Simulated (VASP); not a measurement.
Runs of VASP 6.6.1 on Cu2O. The structure is that of space group Pn-3m (No. 224), or close to it. The cells are those of the table. 

```tsv
potentials or basis	cell	cutoff (eV)	gap on the mesh (eV)	pressure (GPa)
VASP PAW PBE potentials, release 64 (Cu_sv_GW, O)	a = 4.116 Å, 6 atoms	820	0.76	10.9
VASP PAW PBE potentials, release 64 (Cu, O)	a = 4.265, b = 4.212, c = 4.212 Å, 6 atoms	600	(a)	0.1
VASP PAW PBE potentials, release 64 (Cu, O)	a = 4.349, b = 4.163, c = 4.163 Å, 6 atoms	600	0.52	0.5
VASP PAW PBE potentials, release 64 (Cu_sv_GW, O)	a = 4.212 Å, 6 atoms	820	(b)	0.2
VASP PAW PBE potentials, release 64 (Cu_sv_GW, O)	a = 4.233 Å, 6 atoms	820	0.55	-1.8
VASP PAW PBE potentials, release 64 (Cu, O)	a = 4.349, b = 4.191, c = 4.191 Å, 6 atoms	600	0.50	-1.1
VASP PAW PBE potentials, release 64 (Cu, O)	a = 4.307, b = 4.201, c = 4.201 Å, 6 atoms	600	0.52	-0.5
```

Alike in all rows: task single point; level PBEsol; no spin polarisation; k mesh 8 × 8 × 8; smearing gaussian 0.02 eV.

Problem. Estimate the missing entries.

Solution. (a) 0.54; (b) 0.58.

Caveats: semilocal functionals underestimate gaps, and a narrow one can read as zero; the PAW data sets were made with another functional, which shifts forces and pressure a little; the cell stands under pressure (at least some runs).

A k mesh can miss the band edges.

The runs don't all hold the same shells in valence.

Cost: 7 timed runs behind this (PBEsol single point; inputs of 6 atoms) took 5.5 to 9.6 min of wall time each (median 6.2 min), on one MPI rank of Intel Xeon Platinum 8259CL (Skylake/Cascade Lake) or virtual AMD Turin. Launch command: `mpirun -np 1 vasp_std > vasp.out`. The hosts were shared with other jobs, which can slow a run.
